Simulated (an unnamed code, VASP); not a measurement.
# BaCa2: VASP beside the unnamed code

```
Ba Ca
1.0
    -2.09906    2.09906    5.14925
     2.09906   -2.09906    5.14925
     2.09906    2.09906   -5.14925
Ba Ca
1 2
Direct
  0.00000 0.00000 0.00000
  0.66500 0.66500 0.00000
  0.33500 0.33500 0.00000
```

Alike in both runs: task relaxation of cell and atoms; functional PBE; k mesh 6 × 6 × 6; occupations gaussian, width 0.1 eV; no spin polarisation.

|  | VASP | unnamed code |
| --- | --- | --- |
| version | VASP 6.6.1 | unnamed code |
| potentials or method | VASP PAW PBE potentials, release 64 (Ba_sv, Ca_sv), cutoff 600 eV | scalar-relativistic, plane waves, PAW |
| valence electrons in the cell | 30 | 30 |

VASP gave:

```
gap on the k mesh at the Fermi level, each at its own relaxed structure (eV) : none
relaxed volume (Å³/atom)                                                     : 49.32
relaxed length of the cell vector where the two differ most in proportion (Å)              : 7.658
```

Q: What did the unnamed code give for the same quantities?

A: gap on the k mesh at the Fermi level, each at its own relaxed structure (eV): none; relaxed volume (Å³/atom): 49.05; relaxed length of the cell vector where the two differ most in proportion (Å): 7.381.

A gap of «none» marks a metal or a gap that the smearing closes.

Spin-orbit coupling is off throughout. Noted on VASP's run: the volume moved by over 15 %.

Run times:

|  | VASP | unnamed code |
| --- | --- | --- |
| wall time | not given | 43 s |
| run on | 1 core | 1 thread |
| processor | Intel Xeon 6975P-C (Granite Rapids) | Arm Neoverse V2 |
| launch command | `mpirun -np 1 vasp_std > vasp.out` | `dft run input.yaml --threads 1 --pin off --max-ram 2560MiB --backend cpu --events-out ev --progress --plain --runs-dir out` |

Each time is that of a single run on a host shared with other jobs, which can slow it. The unnamed code's time covers its whole relaxation, of 11 steps. The unnamed code was a development build. These times show the scale of the cost.
